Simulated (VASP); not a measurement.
Set up this calculation in VASP 6.6.1, as the native input.

```
Task                               : single point
Functional                         : PBE-based screened hybrid with 15 % exact exchange
Potentials or basis                : VASP PAW PBE potentials, release 64 (Si)
Cutoff                             : 400 eV
k mesh                             : 4 × 4 × 4
Occupations                        : gaussian, width 0.01 eV
Spin                               : no spin polarisation
Dipole correction                  : no
Grid for exact exchange (PRECFOCK) : Normal
Share of exact exchange            : 0.15
Further INCAR settings             : ALGO = Normal; EDIFF = 1e-06; NBANDS = 11
Screening parameter                : 0.20787 1/Å
```

Si:

```
CELL_PARAMETERS angstrom
0.00000 2.71356 2.71356
2.71356 0.00000 2.71356
2.71356 2.71356 0.00000
ATOMIC_POSITIONS crystal
Si 0.75000 0.75000 0.75000
Si 0.50000 0.50000 0.50000
```

These files were run (other wordings do the same):

POSCAR

```
Si
1.0
    0.0000000000      2.7135600000      2.7135600000
    2.7135600000      0.0000000000      2.7135600000
    2.7135600000      2.7135600000      0.0000000000
Si
2
Direct
    0.7500000000      0.7500000000      0.7500000000
    0.5000000000      0.5000000000      0.5000000000
```

INCAR.step1

```
SYSTEM = Si
PREC = Accurate
ENCUT = 400
EDIFF = 1E-5
ISMEAR = 0
SIGMA = 0.01
LREAL = .False.
LASPH = .True.
NELM = 120
ALGO = Normal
ISIF = 2
LWAVE = .True.
GGA = PE
NBANDS = 11
GGA_COMPAT = .False.
```

INCAR.step2

```
SYSTEM = Si
PREC = Accurate
ENCUT = 400
EDIFF = 1E-6
ISMEAR = 0
SIGMA = 0.01
LREAL = .False.
LASPH = .True.
NELM = 120
ALGO = Normal
ISIF = 2
LWAVE = .False.
LCHARG = .True.
GGA = PE
LHFCALC = .True.
AEXX = 0.15
HFSCREEN = 0.20786987370883472
PRECFOCK = Normal
LELF = .True.
LVHAR = .True.
ISTART = 1
NBANDS = 11
GGA_COMPAT = .False.
```

KPOINTS

```
Automatic mesh
0
Gamma
  4 4 4
  0 0 0
```

Potentials or basis: VASP PAW PBE potentials, release 64 (Si).

Run with:

```sh
$ cat potpaw_PBE.64/Si/POTCAR > POTCAR
$ cp INCAR.step1 INCAR
$ mpirun -np 1 vasp_std > vasp.out
$ cp INCAR.step2 INCAR
$ mpirun -np 1 vasp_std > vasp.out
```

It gave:

The pressure is 1.7 GPa. The band gap on the k mesh is 1.06 eV (least direct gap 3.02 eV).

Caveat: the k points lie up to 0.50 Å⁻¹ apart; the PAW data sets were made with another functional, which shifts forces and pressure a little.

Wall time 79 s on 1 thread of Intel Xeon 8481C, with other jobs on the host, peak memory 0.24 GiB.
